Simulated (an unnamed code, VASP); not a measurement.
## InP in VASP and in the unnamed code

POSCAR

```
InP
1.0
    0.0000000000      2.9690636329      2.9690636329
    2.9690636329      0.0000000000      2.9690636329
    2.9690636329      2.9690636329      0.0000000000
In P
1 1
Direct
    0.0000000000      0.0000000000      0.0000000000
    0.7500000000      0.7500000000      0.7500000000
```

File INCAR.step1:

```
SYSTEM = InP
  PREC = Accurate
  ENCUT = 520
  EDIFF = 1E-5
  ISMEAR = -1
  SIGMA = 0.05
  LREAL = .FALSE.
  LASPH = .TRUE.
  NELM = 60
  ALGO = Normal
  ISIF = 2
  LWAVE = .TRUE.
  LCHARG = .FALSE.
  NBANDS = 16
  GGA = PE
```

The input INCAR.step2:

```
SYSTEM = InP
  PREC = Accurate
  ENCUT = 520
  EDIFF = 1E-7
  ISMEAR = -1
  SIGMA = 0.05
  LREAL = .FALSE.
  LASPH = .TRUE.
  NELM = 60
  ALGO = Normal
  ISIF = 2
  LWAVE = .FALSE.
  LCHARG = .FALSE.
  GGA = PE
  LHFCALC = .TRUE.
  AEXX = 0.25
  PRECFOCK = Normal
  NBANDS = 16
  ISTART = 1
```

The input KPOINTS:

```
regular mesh
0
G
  4 4 4
  0 0 0
```

input.yaml

```yaml
crystal:
  lattice:
    - [0.0, 2.9690636329, 2.9690636329]
    - [2.9690636329, 0.0, 2.9690636329]
    - [2.9690636329, 2.9690636329, 0.0]
  atoms:
    - { symbol: In, position: [0.0, 0.0, 0.0] }
    - { symbol: P, position: [0.75, 0.75, 0.75] }
hamiltonian:
  xc: pbe0
  pseudopotentials: { kind: paw }
kpoints:
  mp_grid: { grid: [4, 4, 4] }
scf:
  occupations: { method: fermi_dirac, width: 0.05 }
output:
  forces: true
  stress: true
  eigenvalues: true
```

Alike in both runs: task single point; functional PBE0; k mesh 4 × 4 × 4; occupations fermi-dirac, width 0.05 eV; no spin polarisation.

```csv
,VASP,unnamed code
version,VASP 6.6.1,unnamed code
potentials or method,"VASP PAW PBE potentials, release 64 (In_d, P)",unnamed-code PAW
plane-wave cutoff (eV),520,420
valence electrons in the cell,18,18
```

|  | VASP | unnamed code | unnamed code less VASP |
| --- | --- | --- | --- |
| gap on the k mesh at the Fermi level (eV) | 2.00 | 1.95 | -0.048 |
| least direct gap on the mesh (eV) | 2.00 | 1.95 | -0.048 |
| pressure (GPa) | -1.5 | -1.3 | +0.20 |

With one functional, cell and mesh, what is left measures potentials, basis and numerics.

The k mesh is coarse, so the values compare programs but aren't converged.

Time and hardware:

|  | VASP | unnamed code |
| --- | --- | --- |
| wall time | not given | 15 s |
| run on | 1 core | 2 threads |
| processor | Intel Xeon 6975P-C (Granite Rapids) | Intel Xeon Platinum 8375C (Ice Lake) |
| launch command | `mpirun -np 1 vasp_std > vasp.out` | `dft run input.yaml --threads 2 --pin off --max-ram 5632MiB --backend cpu --events-out ev --progress --plain --runs-dir out` |

Each run was timed once on a shared host, so it is rough. A run may also have computed things that aren't shown. The unnamed code was a development build. These times show the scale of the cost.
